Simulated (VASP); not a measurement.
A run of VASP 6.6.1:

INCAR

```
SYSTEM = Au
PREC = Accurate
ENCUT = 400
EDIFF = 1E-8
ISMEAR = -1
SIGMA = 0.08
LREAL = .FALSE.
LASPH = .TRUE.
NELM = 120
ALGO = Normal
ISIF = 2
LWAVE = .FALSE.
LCHARG = .FALSE.
GGA = PE
LEFG = .TRUE.
NBANDS = 12
GGA_COMPAT = .FALSE.
```

File KPOINTS:

```
Automatic mesh
0
G
  12 12 12
  0 0 0
```

POSCAR

```
Au
1.0
    2.7750897184      0.0000000000      0.0000000000
    0.0000000000      2.7750897184      0.0000000000
    0.0000000000      0.0000000000      2.7750897184
Au
1
Direct
    0.0000000000      0.0000000000      0.0000000000
```

Potentials or basis: VASP PAW PBE potentials, release 64 (Au).

Run with:

```bash
$ cat potpaw_PBE.64/Au/POTCAR > POTCAR
$ mpirun -np 1 vasp_std > vasp.out
```

Hardware: 1 thread of Intel(R) Xeon(R) Platinum 8488C (Sapphire Rapids), with other jobs on the host.

**Question.** Estimate the wall time of this run.

**Answer.** Run time: 7.1 s on 1 thread of Intel(R) Xeon(R) Platinum 8488C (Sapphire Rapids), with other jobs on the host, peak memory 0.12 GiB. Counts: scf iterations 12, k points 84.
